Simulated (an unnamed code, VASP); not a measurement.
**Rh: VASP beside the unnamed code**

INCAR

```
SYSTEM = Rh
PREC = Accurate
ENCUT = 620
EDIFF = 1E-7
ISMEAR = 0
SIGMA = 0.1
LREAL = .FALSE.
LASPH = .TRUE.
NELM = 120
ALGO = Normal
ISIF = 3
LWAVE = .FALSE.
LCHARG = .FALSE.
GGA = PE
IBRION = 2
NSW = 90
EDIFFG = -0.04
GGA_COMPAT = .FALSE.
NELMIN = 4
```

The input KPOINTS:

```
Automatic mesh
0
G
  12 12 4
  0 0 0
```

File POSCAR:

```
Rh
1.0
    2.2298015700      0.0000000000      0.0000000000
   -1.1149007900      1.9310648100      0.0000000000
    0.0000000000      0.0000000000      4.0769766400
Rh
2
Direct
    0.3333333300      0.6666666700      0.5000000000
    0.6666666700      0.3333333300      0.5000000000
```

Input for the unnamed code:

```yaml
crystal:
  lattice:
    - [2.22980157, 0.0, 0.0]
    - [-1.11490079, 1.93106481, 0.0]
    - [0.0, 0.0, 4.07697664]
  atoms:
    - { symbol: Rh, position: [0.33333333, 0.66666667, 0.5] }
    - { symbol: Rh, position: [0.66666667, 0.33333333, 0.5] }
basis:
  ecutwfc: 420
kpoints:
  mp_grid: { grid: [12, 12, 4] }
hamiltonian:
  xc: pbe
scf:
  occupations: { method: gaussian, width: 0.1 }
  lower_state_search: "off"
output:
  forces: true
  stress: true
  eigenvalues: true
relax:
  adjacent_minimum: "off"
  f_tol: 0.04
  max_steps: 70
  cell: { stress_tol: 0.4 }
```

Alike in both runs: task relaxation of cell and atoms; functional PBE; k mesh 12 × 12 × 4; occupations gaussian, width 0.1 eV; no spin polarisation.

```csv
,VASP,unnamed code
version,VASP 6.6.1,unnamed code
potentials or method,"VASP PAW PBE potentials, release 64 (Rh_sv_GW)","scalar-relativistic, plane waves, PAW"
plane-wave cutoff (eV),620,420
valence electrons in the cell,34,34
```

The unnamed code gave:

```
gap on the k mesh at the Fermi level, each at its own relaxed structure (eV)  : none
relaxed volume (Å³/atom)                                                      : 19.55
relaxed length of the cell vector where the two differ most in proportion (Å) : 4.271
```

Task: Which values does VASP return?

Result: gap on the k mesh at the Fermi level, each at its own relaxed structure (eV): none; relaxed volume (Å³/atom): 14.54; relaxed length of the cell vector where the two differ most in proportion (Å): 3.541.

A gap of «none» marks a metal or a gap that the smearing closes. One of these differences is far larger than is usual between the two programs; its cause wasn't traced.

The k mesh is coarse, so the values compare programs but aren't converged. Noted on VASP's run: the volume moved by over 15 %.

How long it took:

- unnamed code: 49 s of wall time on 1 thread of an Arm Neoverse V2, started by `dft run input.yaml --threads 1 --pin off --max-ram 2560MiB --backend cpu --events-out ev --progress --plain --runs-dir out`.

Each run was timed once on a host shared with other jobs, which can slow it. The unnamed code's time covers its whole relaxation, of 34 steps. The unnamed code was a development build.
